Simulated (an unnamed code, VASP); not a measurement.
**TiO2: VASP beside the unnamed code**

The input POSCAR:

```
TiO2
1.0
   -1.8889722131      1.8889722131      4.7913989082
    1.8889722131     -1.8889722131      4.7913989082
    1.8889722131      1.8889722131     -4.7913989082
Ti O
2 4
Direct
    0.0000000000     -0.0132347103     -0.0132347103
    0.7500000000      0.2632347103      0.5132347103
    0.2073045411      0.2065336254     -0.0007709157
    0.9573045411      0.4564406503      0.4991361092
    0.5426954589      0.0434663746      0.5007709157
    0.7926954589      0.7935593497      0.0008638908
```

The input INCAR.step1:

```
SYSTEM = TiO2
PREC = Accurate ; ENCUT = 520
ISMEAR = 0 ; SIGMA = 0.05
LREAL = .False. ; LASPH = .True.
NELM = 80 ; NBANDS = 33
GGA = PE ; ALGO = Normal
EDIFF = 1E-4 ; LWAVE = .True.
LCHARG = .False.
```

Contents of INCAR.step2:

```
SYSTEM = TiO2
PREC = Accurate ; ENCUT = 520
EDIFF = 1E-7 ; ISMEAR = 0
SIGMA = 0.05 ; LREAL = .False.
LASPH = .True. ; NELM = 80
ALGO = Normal ; ISIF = 2
LWAVE = .False. ; LCHARG = .True.
METAGGA = R2SCAN ; LMIXTAU = .True.
LELF = .True. ; LVHAR = .True.
NBANDS = 33 ; ISTART = 1
```

Contents of KPOINTS:

```
regular mesh
0
Gamma
  8 8 8
  0 0 0
```

Input for the unnamed code:

```yaml
crystal:
  lattice:
    - [-1.8889722131, 1.8889722131, 4.7913989082]
    - [1.8889722131, -1.8889722131, 4.7913989082]
    - [1.8889722131, 1.8889722131, -4.7913989082]
  atoms:
    - { symbol: Ti, position: [0.0, -0.0132347103, -0.0132347103] }
    - { symbol: Ti, position: [0.75, 0.2632347103, 0.5132347103] }
    - { symbol: O, position: [0.2073045411, 0.2065336254, -0.0007709157] }
    - { symbol: O, position: [0.9573045411, 0.4564406503, 0.4991361092] }
    - { symbol: O, position: [0.5426954589, 0.0434663746, 0.5007709157] }
    - { symbol: O, position: [0.7926954589, 0.7935593497, 0.0008638908] }
basis:
  ecutwfc: 500
kpoints:
  mp_grid: { grid: [8, 8, 8] }
hamiltonian:
  xc: r2scan
scf:
  occupations: { method: gaussian, width: 0.05 }
output:
  forces: true
  stress: true
  eigenvalues: true
  write_density: true
  write_potential: true
  elf: true
  volumetric_format: npy
```

Change from the starting cell: mode 4 (137.9 1/cm) frozen in, largest displacement +0.050 Å.

Alike in both runs: task single point; functional r2SCAN; k mesh 8 × 8 × 8; occupations gaussian, width 0.05 eV; no spin polarisation.

|  | VASP | unnamed code |
| --- | --- | --- |
| version | VASP 6.6.1 | unnamed code |
| potentials or method | VASP PAW PBE potentials, release 64 (Ti_sv, O) | scalar-relativistic, plane waves, PAW |
| plane-wave cutoff (eV) | 520 | 500 |
| valence electrons in the cell | 48 | 48 |

The unnamed code gave:

* gap on the k mesh at the Fermi level (eV): 2.60
* least direct gap on the mesh (eV): 2.91
* pressure (GPa): 0.2
* traceless stress, the component that is largest in VASP (GPa): 0.95
* rms of the force components (eV/Å): 0.067

Estimate VASP's values.

gap on the k mesh at the Fermi level (eV): 2.62; least direct gap on the mesh (eV): 2.93; pressure (GPa): 1.5; traceless stress, the component that is largest in VASP (GPa): 1.09; rms of the force components (eV/Å): 0.088.

VASP's potentials were made for PBE, not for r2SCAN. Atom by atom the forces differ by 0.029 eV/Å (rms over components).

Time and hardware:

|  | VASP | unnamed code |
| --- | --- | --- |
| wall time | not given | 103 s |
| run on | 1 core | 2 threads |
| processor | Intel Xeon Platinum 8488C (Sapphire Rapids) | AMD EPYC (Zen 3) |
| launch command | `mpirun -np 1 vasp_std > vasp.out` | `dft run input.yaml --threads 2 --pin off --max-ram 5120MiB --backend cpu --events-out ev --progress --plain --runs-dir out` |

Each time is that of a single run on a shared host, so it is rough. A time includes anything else that the run computed. The unnamed code was a development build.
